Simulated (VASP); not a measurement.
# BaF2 (Fm-3m) in VASP: relaxation of cell and atoms with PBEsol

Aim: the relaxation of cell and atoms of BaF2 with PBEsol.

Program: VASP 6.6.1. These are calculated values, not measurements. Logs are shortened: lines on timing, memory, paths and dates and some standing lists are left out, and cuts for length are marked.

### Step 1. The cell of the first run

It takes space group Fm-3m (No. 225, cubic). The conventional cell has a = 6.200 Å, b = 6.200 Å, c = 6.200 Å, α = 90.00°, β = 90.00°, γ = 90.00°. Ba (site symmetry m-3m) has 8 F at 2.68 Å within 3.5 Å. F (site symmetry -43m) has 4 Ba at 2.68 Å and 6 F at 3.10 Å within 3.5 Å.

### Step 2. Relaxation of cell and atoms, PBEsol

Input file INCAR:

```
SYSTEM = BaF2
PREC     = Accurate       ! precision mode
ENCUT    = 1350           ! plane-wave cutoff, eV
EDIFF    = 1E-7           ! SCF threshold, eV
ISMEAR   = 0              ! smearing method
SIGMA    = 0.02           ! smearing width, eV
LREAL    = .False.        ! projectors in reciprocal space
LASPH    = .True.         ! aspherical terms in the spheres
NELM     = 120            ! most SCF steps
ALGO     = Normal         ! electronic algorithm
ISIF     = 3              ! what is computed and relaxed
LWAVE    = .False.        ! write WAVECAR
LCHARG   = .False.        ! write CHGCAR
GGA      = PS             ! functional
IBRION   = 2              ! ionic algorithm
NSW      = 100            ! ionic steps
EDIFFG   = -0.005         ! ionic threshold
GGA_COMPAT= .False.      
NELMIN   = 4
```

Input file KPOINTS:

```
regular mesh
0
Gamma
  6 6 6
  0 0 0
```

Input file POSCAR:

```
BaF2
1.0
    0.0000000000      3.1000500000      3.1000500000
    3.1000500000      0.0000000000      3.1000500000
    3.1000500000      3.1000500000      0.0000000000
Ba F
1 2
Direct
    0.0000000000      0.0000000000      0.0000000000
    0.2500000000      0.2500000000      0.2500000000
    0.7500000000      0.7500000000      0.7500000000
```

Potentials or basis: VASP PAW PBE potentials, release 64 (Ba_sv, F_h).

The run is started by

```bash
$ cat potpaw_PBE.64/Ba_sv/POTCAR potpaw_PBE.64/F_h/POTCAR > POTCAR
$ mpirun -np 1 vasp_std > vasp.out
```

OUTCAR:

```text
SYSTEM = BaF2
   PREC = Accurate
   ENCUT = 1350
   EDIFF = 1E-7
   ISMEAR = 0
   LREAL = .False.
   LASPH = .True.
   NELM = 120
   ISIF = 3
   GGA = PS
   IBRION = 2
   NSW = 100
   EDIFFG = -0.005
   NELMIN = 4

 ion  position               nearest neighbor table
   1  0.000  0.000  0.000-   3 2.68   3 2.68   2 2.68   3 2.68   2 2.68   2 2.68   3 2.68   2 2.68

   2  0.250  0.250  0.250-   1 2.68   1 2.68   1 2.68   1 2.68
   3  0.750  0.750  0.750-   1 2.68   1 2.68   1 2.68   1 2.68

  LATTYP: Found a face centered cubic cell.
 ALAT       =     6.2001000000

  Lattice vectors:

 A1 = (   0.0000000000,   3.1000500000,   3.1000500000)
 A2 = (   3.1000500000,   0.0000000000,   3.1000500000)
 A3 = (   3.1000500000,   3.1000500000,   0.0000000000)

Analysis of symmetry for initial positions (statically):
=====================================================================
 Subroutine PRICEL returns:
 Original cell was already a primitive cell.

 Routine SETGRP: Setting up the symmetry group for a
 face centered cubic supercell.

 Subroutine GETGRP returns: Found 48 space group operations
 (whereof 48 operations were pure point group operations)
 out of a pool of 48 trial point group operations.

The static configuration has the point symmetry O_h .

Analysis of symmetry for dynamics (positions and initial velocities):
=====================================================================
 Subroutine PRICEL returns:
 Original cell was already a primitive cell.

 Routine SETGRP: Setting up the symmetry group for a
 face centered cubic supercell.

 Subroutine GETGRP returns: Found 48 space group operations
 (whereof 48 operations were pure point group operations)
 out of a pool of 48 trial point group operations.

The dynamic configuration has the point symmetry O_h .

 Subroutine INISYM returns: Found 48 space group operations
 (whereof 48 operations are pure point group operations),
 and found     1 'primitive' translations

----------------------------------------------------------------------------------------

                                     Primitive cell

  volume of cell :      59.5849

  direct lattice vectors                    reciprocal lattice vectors
     0.000000000  3.100050000  3.100050000    -0.161287721  0.161287721  0.161287721
     3.100050000  0.000000000  3.100050000     0.161287721 -0.161287721  0.161287721
     3.100050000  3.100050000  0.000000000     0.161287721  0.161287721 -0.161287721

  length of vectors
     4.384132754  4.384132754  4.384132754     0.279358528  0.279358528  0.279358528

  position of ions in fractional coordinates (direct lattice)
     0.000000000  0.000000000  0.000000000
     0.250000000  0.250000000  0.250000000
     0.750000000  0.750000000  0.750000000

  ion indices of the primitive-cell ions
   primitive index   ion index
                 1           1
                 2           2
                 3           3

----------------------------------------------------------------------------------------

 KPOINTS: regular mesh

Automatic generation of k-mesh.
 Grid dimensions read from file:
 generate k-points for:    6    6    6

 Generating k-lattice:

  Cartesian coordinates                     Fractional coordinates (reciprocal lattice)
    -0.026881287  0.026881287  0.026881287     0.166666667  0.000000000  0.000000000
     0.026881287 -0.026881287  0.026881287     0.000000000  0.166666667  0.000000000
     0.026881287  0.026881287 -0.026881287     0.000000000  0.000000000  0.166666667

  Length of vectors
     0.046559755  0.046559755  0.046559755

  Shift w.r.t. Gamma in fractional coordinates (k-lattice)
     0.000000000  0.000000000  0.000000000

 Subroutine IBZKPT returns following result:
 ===========================================

 Found     16 irreducible k-points:

 Following reciprocal coordinates:
            Coordinates               Weight
  0.000000  0.000000  0.000000      1.000000
  0.166667  0.000000  0.000000      8.000000
  0.333333  0.000000  0.000000      8.000000
  0.500000  0.000000  0.000000      4.000000
  0.166667  0.166667  0.000000      6.000000
  0.333333  0.166667  0.000000     24.000000
[... 8 lines left out ...]
 -0.333333  0.333333  0.166667     24.000000
 -0.333333  0.500000  0.166667     12.000000
   k-points           NKPTS =     16   k-points in BZ     NKDIM =     16   number of bands    NBANDS=     16
   number of dos      NEDOS =    301   number of ions     NIONS =      3
   total plane-waves  NPLWV = 157464
   dimension x,y,z NGX =    54 NGY =   54 NGZ =   54
   dimension x,y,z NGXF=   108 NGYF=  108 NGZF=  108
   ions per type =               1   2
   NGX,Y,Z   is equivalent  to a cutoff of  20.48, 20.48, 20.48 a.u.
   NGXF,Y,Z  is equivalent  to a cutoff of  40.95, 40.95, 40.95 a.u.
 SYSTEM =  BaF2
   PREC   = accura    normal or accurate (medium, high low for compatibility)
   ISTART =      0    job   : 0-new  1-cont  2-samecut
   ICHARG =      2    charge: 1-file 2-atom 10-const
   ISPIN  =      1    spin polarized calculation?
   LNONCOLLINEAR =      F non collinear calculations
   LSORBIT =      F    spin-orbit coupling
   LASPH  =      T    aspherical Exc in radial PAW
   ENCUT  = 1350.0 eV  99.22 Ry    9.96 a.u.  13.13 13.13 13.13*2*pi/ulx,y,z
   NELM   =    120;   NELMIN=  4; NELMDL= -5     # of ELM steps
   EDIFF  = 0.1E-06   stopping-criterion for ELM
   LREAL  =      F    real-space projection
   EDIFFG = -.5E-02   stopping-criterion for IOM
   NSW    =    100    number of steps for IOM
   IBRION =      2    ionic relax: 0-MD 1-quasi-New 2-CG
   NFREE  =      1    steps in history (QN), initial steepest desc. (CG)
   ISIF   =      3    stress and relaxation
   ISYM   =      2    0-nonsym 1-usesym 2-fastsym
   POTIM  = 0.5000    time-step for ionic-motion
   TEBEG  =    0.0;   TEEND  =   0.0 temperature during run
   PSTRESS=    0.0 pullay stress
   NELECT =      24.0000    total number of electrons
   NUPDOWN=      -1.0000    fix difference up-down
   EMIN   =  10.00;   EMAX   =-10.00  energy-range for DOS
   EFERMI =   0.00;   METHOD = LEGACY
   ISMEAR =     0;   SIGMA  =   0.02  broadening in eV -4-tet -1-fermi 0-gaus
   EFERMI_NEDOS =   21; number of points for ismear=-14 and -15
   IALGO  =     38    algorithm
   IMIX   =      4    mixing-type and parameters
     AMIX     =   0.40;   BMIX     =  1.00
     AMIX_MAG =   1.60;   BMIX_MAG =  1.00
  volume/ion in A,a.u.               =      19.86       134.03
  Fermi-wavevector in a.u.,A,eV,Ry     =   1.209019  2.284715 19.888011  1.461728
  Thomas-Fermi vector in A             =   2.344609
   LORBIT       =      0    0 simple, 1 ext, 2 COOP (PROOUT), +10 PAW based schemes
   GGA     = PS    functional components
   LHFCALC =     F    Hartree Fock is set to
   AEXX    =    0.0000 exact exchange contribution
   IVDW    =     0    specifies the selected vdW correction
   LEPSILON=     F    determine dielectric tensor
   LRPA    =     F    only Hartree local field effects (RPA)
 conjugate gradient relaxation of ions
 non-spin polarized calculation
 Gauss-broadening in eV      SIGMA  =   0.02
  energy-cutoff  :     1350.00
  volume of cell :       59.58
 maximum number of plane-waves:      6754
 NGX is ok and might be reduce to    54

--------------------------------------- Ionic step        1  -------------------------------------------

 number of electron      23.9999998 magnetization

 Free energy of the ion-electron system (eV)
  ---------------------------------------------------
  ext. energy  EPLUGINS =         0.00000000
  ---------------------------------------------------
  free energy    TOTEN  =       -17.65335237 eV

  energy without entropy =      -17.65335237  energy(sigma->0) =      -17.65335237

------------------------ aborting loop because EDIFF is reached ----------------------------------------

  FORCE on cell =-STRESS in cart. coord.  units (eV):
  Direction    XX          YY          ZZ          XY          YZ          ZX
  --------------------------------------------------------------------------------------
  -------------------------------------------------------------------------------------
  Total       -0.2714635     -0.2714635     -0.2714635      0.0000000      0.0000000     -0.0000000
  in kB       -7.2993786     -7.2993786     -7.2993786      0.0000000      0.0000000     -0.0000000
  external PRESSURE =      -7.2993786 kB  Pullay stress =       0.0000000 kB

 VOLUME and BASIS-vectors are now :
 -----------------------------------------------------------------------------
  energy-cutoff  :     1350.00
  volume of cell :       59.58
      direct lattice vectors                 reciprocal lattice vectors
     0.000000000  3.100050000  3.100050000    -0.161287721  0.161287721  0.161287721
     3.100050000  0.000000000  3.100050000     0.161287721 -0.161287721  0.161287721
     3.100050000  3.100050000  0.000000000     0.161287721  0.161287721 -0.161287721
[... 38 lines left out ...]
 POSITION                                       TOTAL-FORCE (eV/Angst)
 -----------------------------------------------------------------------------------
      3.08652      6.17303      3.08652        -0.000000      0.000000     -0.000000
      1.54326      1.54326      1.54326         0.000000      0.000000      0.000000
      4.62978      4.62978      4.62978        -0.000000     -0.000000     -0.000000
 -----------------------------------------------------------------------------------
    total drift:                                0.000000      0.000000      0.000000

  FREE ENERGIE OF THE ION-ELECTRON SYSTEM (eV)
  ---------------------------------------------------
  free  energy   TOTEN  =       -17.6549227751 eV

  energy  without entropy=      -17.6549227751  energy(sigma->0) =      -17.65492278

--------------------------------------- Ionic step        3  -------------------------------------------

 number of electron      23.9999998 magnetization

 Free energy of the ion-electron system (eV)
  ---------------------------------------------------
  ext. energy  EPLUGINS =         0.00000000
  ---------------------------------------------------
  free energy    TOTEN  =       -17.65493551 eV

  energy without entropy =      -17.65493551  energy(sigma->0) =      -17.65493551

 E-fermi :  -1.6853     XC(G=0):  -8.9686

 val. band max:       -1.8636961847   @ k =  -0.1667   0.1667   0.0000
 cond. band min:       4.8332085886   @ k =   0.0000   0.0000   0.0000
 fundamental gap:      6.6969047733
 Fermi energy:        -1.6853205853

 k-point     1 :       0.0000    0.0000    0.0000
  band No.  band energies     occupation
      1     -24.8936      2.00000
      2     -20.6750      2.00000
      3     -20.6167      2.00000
      4      -9.7056      2.00000
      5      -9.7056      2.00000
      6      -9.7056      2.00000
[... 8 lines left out ...]
     15       7.3064      0.00000
     16       9.5749      0.00000
[... 305 lines left out ...]
 POSITION                                       TOTAL-FORCE (eV/Angst)
 -----------------------------------------------------------------------------------
      0.00000      0.00000      0.00000         0.000000     -0.000000     -0.000000
      1.54385      1.54385      1.54385        -0.000000     -0.000000      0.000000
      4.63155      4.63155      4.63155        -0.000000      0.000000     -0.000000
 -----------------------------------------------------------------------------------
    total drift:                                0.000000      0.000000      0.000000

  FREE ENERGIE OF THE ION-ELECTRON SYSTEM (eV)
  ---------------------------------------------------
  free  energy   TOTEN  =       -17.6549355129 eV

  energy  without entropy=      -17.6549355129  energy(sigma->0) =      -17.65493551

 reached required accuracy - stopping structural energy minimisation
```

Run time: 3.3 min. Hardware: 1 thread of Intel Xeon Platinum 8375C at 2.90GHz (Ice Lake), shared host; peak memory 0.47 GiB.

What came out:

```yaml
Free_energy: -17.6549 eV
Relaxed_volume: 19.63 Å³/atom
Relaxed_cell: a = 4.367 Å, b = 4.367 Å, c = 4.367 Å, α = 60.00°, β = 60.00°, γ = 60.00°
Space_group_after_relaxing_to_0.1_Å: Fm-3m (No. 225)
Energy_gained_by_relaxing: 0.5 meV/atom
Ionic_steps: 3
Pressure_after_relaxing: 0.0 GPa
Band_gap_on_the_k_mesh: 6.70 eV (least direct gap 6.77 eV)
```

The path:
```tsv
step	energy change (eV)	largest force (eV/Å)	pressure (GPa)	volume (Å³)
1	0.0000	0.0000	-0.73	59.58
2	-0.0016	0.0000	0.07	58.81
3	-0.0016	0.0000	0.00	58.88
```

Final structure:
```yaml
crystal:
  lattice:
    - [0.00000, 3.08770, 3.08770]
    - [3.08770, 0.00000, 3.08770]
    - [3.08770, 3.08770, 0.00000]
  atoms:
    - { symbol: Ba, position: [0.00000, 0.00000, 0.00000] }
    - { symbol: F, position: [0.25000, 0.25000, 0.25000] }
    - { symbol: F, position: [0.75000, 0.75000, 0.75000] }
```

Levels at points of the mesh, in eV from the valence-band top:
```csv
k point,band 9,band 10,band 11,band 12,band 13,band 14,band 15,band 16
"(0.00, 0.00, 0.00)",-1.55,-0.07,-0.07,-0.07,6.70,9.17,9.17,11.44
"(0.50, 0.00, 0.00)",-0.68,-0.34,-0.16,-0.16,9.09,9.18,9.18,9.75
"(0.50, 0.50, 0.00)",-0.37,-0.31,-0.31,-0.13,7.21,8.98,10.73,12.01
```

Caveat: the PAW data sets were made with another functional, which shifts forces and pressure a little; spin-orbit coupling is left out, which moves the levels of the heavy elements. A k mesh can miss the band edges.
